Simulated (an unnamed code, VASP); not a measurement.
# AgI: VASP beside the unnamed code

```xyz
2
Lattice="-2.3243 2.3243 3.2908 2.3243 -2.3243 3.2908 2.3243 2.3243 -3.2908" Properties=species:S:1:pos:R:3 pbc="T T T"
Ag    2.3243    0.0000    1.6454
I     0.0000    0.0000    0.0000
```

Alike in both runs: task single point; functional HSE06; k mesh 6 × 6 × 6; no spin polarisation.

|  | VASP | unnamed code |
| --- | --- | --- |
| version | VASP 6.6.1 | unnamed code |
| potentials or method | VASP PAW PBE potentials, release 64 (Ag, I) | plane waves, PAW |
| plane-wave cutoff (eV) | 400 | 420 |
| occupations | gaussian, width 0.01 eV | fixed |
| valence electrons in the cell | 18 | 36 |

VASP gave:

| Property | Result |
| --- | --- |
| gap on the k mesh at the Fermi level (eV) | 2.47 |
| pressure (GPa) | 0.3 |

**Question.** Estimate the unnamed code's values.

**Answer.** gap on the k mesh at the Fermi level (eV): 2.50; pressure (GPa): 0.5.

VASP's potentials hold 18 valence electrons a cell and the unnamed code's 36, so a difference there can come from the potentials and not from the codes. The unnamed code's warnings: stress exchange threshold loose, stress scf threshold loose.

Spin-orbit coupling is off throughout.

Cost of the runs:

|  | VASP | unnamed code |
| --- | --- | --- |
| wall time | not given | 37 s |
| run on | 4 cores (one MPI rank each) | 4 threads |
| processor | Intel Xeon Platinum 8259CL (Skylake/Cascade Lake) | AMD EPYC 9R45 (Zen 5) |
| launch command | `mpirun -np 4 vasp_std > vasp.out` | `dft run input.yaml --threads 4 --pin off --max-ram 4608MiB --backend cpu --events-out ev --progress --plain --runs-dir out` |

Each time is that of a single run on a host shared with other jobs, which can slow it. A time includes anything else that the run computed. The unnamed code was a development build. These times show the scale of the cost.
